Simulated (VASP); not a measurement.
# GaSb (ae) (R3m) in VASP: single point with PBEsol

Aim: the single point of GaSb (ae) with PBEsol.

Everything below comes from runs of VASP 6.6.1. Logs are shortened: lines on timing, memory, paths and dates and some standing lists are left out, and cuts for length are marked.

### 1 The cell of the first run

The structure is trigonal, space group R3m (No. 160). Conventional cell: a = 4.257 Å, b = 4.257 Å, c = 10.662 Å, α = 90.00°, β = 90.00°, γ = 120.00°. Ga (site symmetry 3m) has 4 Sb at 2.62 to 2.64 Å within 3.5 Å. Within 3.5 Å of Sb (site symmetry 3m) lie 4 Ga at 2.62 to 2.64 Å.

### 2 Single point, PBEsol

File INCAR:

```
SYSTEM = GaSb
ALGO = Normal
EDIFF = 1E-6
ENCUT = 500
GGA = PS
GGA_COMPAT = .FALSE.
ISIF = 2
ISMEAR = 0
LASPH = .TRUE.
LCHARG = .TRUE.
LELF = .TRUE.
LREAL = .FALSE.
LVHAR = .TRUE.
LWAVE = .FALSE.
NBANDS = 16
NELM = 120
PREC = Accurate
SIGMA = 0.01
```

File KPOINTS:

```
k-points
0
G
  12 12 12
  0 0 0
```

File POSCAR:

```
GaSb
1.0
    0.0453594135      3.0551947970      3.0551947970
    3.0551947970      0.0453594135      3.0551947970
    3.0551947970      3.0551947970      0.0453594135
Ga Sb
1 1
Direct
    0.0010985618      0.0010985618      0.0010985618
    0.2489014382      0.2489014382      0.2489014382
```

Potentials or basis: VASP PAW PBE potentials, release 64 (Ga_d, Sb).

Launch:

```sh
cat potpaw_PBE.64/Ga_d/POTCAR potpaw_PBE.64/Sb/POTCAR > POTCAR
mpirun -np 1 vasp_std > vasp.out
```

OUTCAR:

```text
SYSTEM = GaSb
   EDIFF = 1E-6
   ENCUT = 500
   GGA = PS
   ISIF = 2
   ISMEAR = 0
   LASPH = .TRUE.
   LREAL = .FALSE.
   NELM = 120
   PREC = Accurate

 ion  position               nearest neighbor table
   1  0.001  0.001  0.001-   2 2.62   2 2.62   2 2.62   2 2.64
   2  0.249  0.249  0.249-   1 2.62   1 2.62   1 2.62   1 2.64

  LATTYP: Found a trigonal (rhomboedric) cell.
 ALAT       =     4.3209360064
 COS(alpha) =     0.5147899161

  Lattice vectors:

 A1 = (   0.0453594135,   3.0551947970,   3.0551947970)
 A2 = (   3.0551947970,   0.0453594135,   3.0551947970)
 A3 = (   3.0551947970,   3.0551947970,   0.0453594135)

Analysis of symmetry for initial positions (statically):
=====================================================================
 Subroutine PRICEL returns:
 Original cell was already a primitive cell.

 Routine SETGRP: Setting up the symmetry group for a
 trigonal (rhombohedral) supercell.

 Subroutine GETGRP returns: Found  6 space group operations
 (whereof  6 operations were pure point group operations)
 out of a pool of 12 trial point group operations.

The static configuration has the point symmetry C_3v.

Analysis of symmetry for dynamics (positions and initial velocities):
=====================================================================
 Subroutine PRICEL returns:
 Original cell was already a primitive cell.

 Routine SETGRP: Setting up the symmetry group for a
 trigonal (rhombohedral) supercell.

 Subroutine GETGRP returns: Found  6 space group operations
 (whereof  6 operations were pure point group operations)
 out of a pool of 12 trial point group operations.

The dynamic configuration has the point symmetry C_3v.

 Subroutine INISYM returns: Found  6 space group operations
 (whereof  6 operations are pure point group operations),
 and found     1 'primitive' translations

----------------------------------------------------------------------------------------

                                     Primitive cell

  volume of cell :      55.7656

  direct lattice vectors                    reciprocal lattice vectors
     0.045359414  3.055194797  3.055194797    -0.167346133  0.164897951  0.164897951
     3.055194797  0.045359414  3.055194797     0.164897951 -0.167346133  0.164897951
     3.055194797  3.055194797  0.045359414     0.164897951  0.164897951 -0.167346133

  length of vectors
     4.320936006  4.320936006  4.320936006     0.287032048  0.287032048  0.287032048

  position of ions in fractional coordinates (direct lattice)
     0.001098562  0.001098562  0.001098562
     0.248901438  0.248901438  0.248901438

  ion indices of the primitive-cell ions
   primitive index   ion index
                 1           1
                 2           2

----------------------------------------------------------------------------------------

 KPOINTS: k-points

Automatic generation of k-mesh.
 Grid dimensions read from file:
 generate k-points for:   12   12   12

 Generating k-lattice:

  Cartesian coordinates                     Fractional coordinates (reciprocal lattice)
    -0.013945511  0.013741496  0.013741496     0.083333333  0.000000000  0.000000000
     0.013741496 -0.013945511  0.013741496     0.000000000  0.083333333  0.000000000
     0.013741496  0.013741496 -0.013945511     0.000000000  0.000000000  0.083333333

  Length of vectors
     0.023919337  0.023919337  0.023919337

  Shift w.r.t. Gamma in fractional coordinates (k-lattice)
     0.000000000  0.000000000  0.000000000

 Subroutine IBZKPT returns following result:
 ===========================================

 Found    189 irreducible k-points:

 Following reciprocal coordinates:
            Coordinates               Weight
  0.000000  0.000000  0.000000      1.000000
  0.083333 -0.000000 -0.000000      6.000000
  0.166667  0.000000  0.000000      6.000000
  0.250000  0.000000  0.000000      6.000000
  0.333333  0.000000  0.000000      6.000000
  0.416667  0.000000  0.000000      6.000000
[... 16 lines left out ...]
  0.500000  0.166667  0.000000     12.000000
 -0.416667  0.166667  0.000000     12.000000
 [... further k-points ...]
   k-points           NKPTS =    189   k-points in BZ     NKDIM =    189   number of bands    NBANDS=     16
   number of dos      NEDOS =    301   number of ions     NIONS =      2
   total plane-waves  NPLWV =  32768
   dimension x,y,z NGX =    32 NGY =   32 NGZ =   32
   dimension x,y,z NGXF=    64 NGYF=   64 NGZF=   64
   ions per type =               1   1
   NGX,Y,Z   is equivalent  to a cutoff of  12.31, 12.31, 12.31 a.u.
   NGXF,Y,Z  is equivalent  to a cutoff of  24.62, 24.62, 24.62 a.u.
 SYSTEM =  GaSb
   PREC   = accura    normal or accurate (medium, high low for compatibility)
   ISTART =      0    job   : 0-new  1-cont  2-samecut
   ICHARG =      2    charge: 1-file 2-atom 10-const
   ISPIN  =      1    spin polarized calculation?
   LNONCOLLINEAR =      F non collinear calculations
   LSORBIT =      F    spin-orbit coupling
   LASPH  =      T    aspherical Exc in radial PAW
   ENCUT  =  500.0 eV  36.75 Ry    6.06 a.u.   7.88  7.88  7.88*2*pi/ulx,y,z
   NELM   =    120;   NELMIN=  2; NELMDL= -5     # of ELM steps
   EDIFF  = 0.1E-05   stopping-criterion for ELM
   LREAL  =      F    real-space projection
   EDIFFG = 0.1E-04   stopping-criterion for IOM
   NSW    =      0    number of steps for IOM
   IBRION =     -1    ionic relax: 0-MD 1-quasi-New 2-CG
   NFREE  =      0    steps in history (QN), initial steepest desc. (CG)
   ISIF   =      2    stress and relaxation
   ISYM   =      2    0-nonsym 1-usesym 2-fastsym
   POTIM  = 0.5000    time-step for ionic-motion
   TEBEG  =    0.0;   TEEND  =   0.0 temperature during run
   PSTRESS=    0.0 pullay stress
   NELECT =      18.0000    total number of electrons
   NUPDOWN=      -1.0000    fix difference up-down
   EMIN   =  10.00;   EMAX   =-10.00  energy-range for DOS
   EFERMI =   0.00;   METHOD = LEGACY
   ISMEAR =     0;   SIGMA  =   0.01  broadening in eV -4-tet -1-fermi 0-gaus
   EFERMI_NEDOS =   21; number of points for ismear=-14 and -15
   IALGO  =     38    algorithm
   IMIX   =      4    mixing-type and parameters
     AMIX     =   0.40;   BMIX     =  1.00
     AMIX_MAG =   1.60;   BMIX_MAG =  1.00
  volume/ion in A,a.u.               =      27.88       188.16
  Fermi-wavevector in a.u.,A,eV,Ry     =   1.122993  2.122148 17.158474  1.261112
  Thomas-Fermi vector in A             =   2.259656
   LORBIT       =      0    0 simple, 1 ext, 2 COOP (PROOUT), +10 PAW based schemes
   GGA     = PS    functional components
   LHFCALC =     F    Hartree Fock is set to
   AEXX    =    0.0000 exact exchange contribution
   IVDW    =     0    specifies the selected vdW correction
   LEPSILON=     F    determine dielectric tensor
   LRPA    =     F    only Hartree local field effects (RPA)
 non-spin polarized calculation
 Gauss-broadening in eV      SIGMA  =   0.01
  energy-cutoff  :      500.00
  volume of cell :       55.77
 maximum number of plane-waves:      1434
   NGX = 15   NGY = 15   NGZ = 15

 number of electron      17.9999995 magnetization

 Free energy of the ion-electron system (eV)
  ---------------------------------------------------
  ext. energy  EPLUGINS =         0.00000000
  ---------------------------------------------------
  free energy    TOTEN  =        -8.14444427 eV

  energy without entropy =       -8.14444427  energy(sigma->0) =       -8.14444427

 E-fermi :   5.1137     XC(G=0):  -9.3821

 val. band max:        5.0666455390   @ k =   0.0000   0.0000   0.0000
 cond. band min:       5.1747695389   @ k =   0.0000   0.0000   0.0000
 fundamental gap:      0.1081239999
 Fermi energy:         5.1137145207

 k-point     1 :       0.0000    0.0000    0.0000
  band No.  band energies     occupation
      1     -10.0493      2.00000
      2     -10.0488      2.00000
      3     -10.0488      2.00000
      4      -9.9945      2.00000
      5      -9.9945      2.00000
      6      -6.6877      2.00000
[... 8 lines left out ...]
     15      13.6567      0.00000
     16      13.6567      0.00000

 k-point     2 :       0.0833   -0.0000   -0.0000
  band No.  band energies     occupation
      1     -10.0512      2.00000
      2     -10.0482      2.00000
      3     -10.0479      2.00000
      4      -9.9946      2.00000
      5      -9.9945      2.00000
      6      -6.6127      2.00000
[... 8 lines left out ...]
     15      13.0371      0.00000
     16      13.1057      0.00000

 k-point     3 :       0.1667    0.0000    0.0000
  band No.  band energies     occupation
      1     -10.0574      2.00000
      2     -10.0457      2.00000
      3     -10.0455      2.00000
      4      -9.9950      2.00000
      5      -9.9946      2.00000
      6      -6.3916      2.00000
[... 8 lines left out ...]
     15      12.5021      0.00000
     16      12.6397      0.00000

 k-point     4 :       0.2500    0.0000    0.0000
  band No.  band energies     occupation
      1     -10.0658      2.00000
      2     -10.0424      2.00000
      3     -10.0424      2.00000
      4      -9.9953      2.00000
      5      -9.9945      2.00000
      6      -6.0400      2.00000
[... 8 lines left out ...]
     15      12.4522      0.00000
     16      12.6682      0.00000

 k-point     5 :       0.3333    0.0000    0.0000
  band No.  band energies     occupation
      1     -10.0740      2.00000
      2     -10.0397      2.00000
      3     -10.0394      2.00000
      4      -9.9952      2.00000
      5      -9.9940      2.00000
      6      -5.5969      2.00000
[... 8 lines left out ...]
     15      12.9994      0.00000
     16      13.2651      0.00000

 k-point     6 :       0.4167    0.0000    0.0000
  band No.  band energies     occupation
      1     -10.0799      2.00000
      2     -10.0380      2.00000
      3     -10.0375      2.00000
      4      -9.9950      2.00000
      5      -9.9934      2.00000
      6      -5.1625      2.00000
[... 8 lines left out ...]
     15      14.0099      0.00000
     16      14.2801      0.00000

 k-point     7 :       0.5000    0.0000    0.0000
  band No.  band energies     occupation
      1     -10.0820      2.00000
      2     -10.0374      2.00000
      3     -10.0368      2.00000
      4      -9.9948      2.00000
      5      -9.9931      2.00000
      6      -4.9589      2.00000
[... 8 lines left out ...]
     15      14.8750      0.00000
     16      15.1860      0.00000

 k-point     8 :       0.0833    0.0833   -0.0000
  band No.  band energies     occupation
      1     -10.0529      2.00000
      2     -10.0473      2.00000
      3     -10.0471      2.00000
      4      -9.9951      2.00000
      5      -9.9942      2.00000
      6      -6.5888      2.00000
[... 8 lines left out ...]
     15      12.3873      0.00000
     16      13.7458      0.00000

 k-point     9 :       0.1667    0.0833   -0.0000
  band No.  band energies     occupation
      1     -10.0580      2.00000
      2     -10.0452      2.00000
      3     -10.0448      2.00000
      4      -9.9958      2.00000
      5      -9.9940      2.00000
      6      -6.4172      2.00000
[... 8 lines left out ...]
     15      12.0786      0.00000
     16      13.3600      0.00000
[... 172 lines left out ...]
 k-point    19 :       0.1667    0.1667    0.0000
  band No.  band energies     occupation
      1     -10.0632      2.00000
      2     -10.0423      2.00000
      3     -10.0423      2.00000
      4      -9.9972      2.00000
      5      -9.9933      2.00000
      6      -6.2959      2.00000
[... 8 lines left out ...]
     15      12.4975      0.00000
     16      14.0149      0.00000

 k-point    20 :       0.2500    0.1667   -0.0000
  band No.  band energies     occupation
      1     -10.0697      2.00000
      2     -10.0395      2.00000
      3     -10.0389      2.00000
      4      -9.9985      2.00000
      5      -9.9929      2.00000
      6      -6.0348      2.00000
[... 8 lines left out ...]
     15      13.3199      0.00000
     16      13.9413      0.00000

 k-point    21 :       0.3333    0.1667    0.0000
  band No.  band energies     occupation
      1     -10.0763      2.00000
      2     -10.0373      2.00000
      3     -10.0357      2.00000
      4      -9.9990      2.00000
      5      -9.9928      2.00000
      6      -5.6547      2.00000
[... 8 lines left out ...]
     15      13.6890      0.00000
     16      14.1838      0.00000

 k-point    22 :       0.4167    0.1667    0.0000
  band No.  band energies     occupation
      1     -10.0817      2.00000
      2     -10.0359      2.00000
      3     -10.0335      2.00000
      4      -9.9985      2.00000
      5      -9.9929      2.00000
      6      -5.2080      2.00000
[... 8 lines left out ...]
     15      14.1759      0.00000
     16      14.9579      0.00000

 k-point    23 :       0.5000    0.1667    0.0000
  band No.  band energies     occupation
      1     -10.0848      2.00000
      2     -10.0351      2.00000
      3     -10.0326      2.00000
      4      -9.9973      2.00000
      5      -9.9936      2.00000
      6      -4.8281      2.00000
[... 8 lines left out ...]
     15      14.6285      0.00000
     16      15.1085      0.00000

 k-point    24 :      -0.4167    0.1667    0.0000
  band No.  band energies     occupation
      1     -10.0848      2.00000
      2     -10.0351      2.00000
      3     -10.0332      2.00000
      4      -9.9960      2.00000
      5      -9.9946      2.00000
      6      -4.7580      2.00000
[... 8 lines left out ...]
     15      13.6643      0.00000
     16      14.1958      0.00000

 [... further k-points ...]
[... 5 lines left out ...]
  --------------------------------------------------------------------------------------
  -------------------------------------------------------------------------------------
  Total        0.4661417      0.4661417      0.4661417     -0.2182039     -0.2182039     -0.2182039
  in kB       13.3925163     13.3925163     13.3925163     -6.2691203     -6.2691203     -6.2691203
  external PRESSURE =      13.3925163 kB  Pullay stress =       0.0000000 kB

 VOLUME and BASIS-vectors are now :
 -----------------------------------------------------------------------------
  energy-cutoff  :      500.00
  volume of cell :       55.77
      direct lattice vectors                 reciprocal lattice vectors
     0.045359414  3.055194797  3.055194797    -0.167346133  0.164897951  0.164897951
     3.055194797  0.045359414  3.055194797     0.164897951 -0.167346133  0.164897951
     3.055194797  3.055194797  0.045359414     0.164897951  0.164897951 -0.167346133

 POSITION                                       TOTAL-FORCE (eV/Angst)
 -----------------------------------------------------------------------------------
      0.00676      0.00676      0.00676         0.001318      0.001318      0.001318
      1.53217      1.53217      1.53217        -0.001318     -0.001318     -0.001318
 -----------------------------------------------------------------------------------
    total drift:                                0.000216      0.000216      0.000216

  FREE ENERGIE OF THE ION-ELECTRON SYSTEM (eV)
  ---------------------------------------------------
  free  energy   TOTEN  =        -8.1444442707 eV

  energy  without entropy=       -8.1444442707  energy(sigma->0) =       -8.14444427
```

Wall time 2.6 min (1 thread of Intel Xeon 8259CL, shared host); peak memory 0.3 GiB.

Results:

```
Free energy            : -8.1444 eV
Pressure               : 1.3 GPa
Band gap on the k mesh : 0.11 eV, direct
```

Forces in eV/Å, atoms in the order of the input:
```
Ga   0.001  0.001  0.001
Sb  -0.001 -0.001 -0.001
```

Caveat: the PAW data sets were made with another functional, which shifts forces and pressure a little; spin-orbit coupling is left out, which moves the levels of the heavy elements.
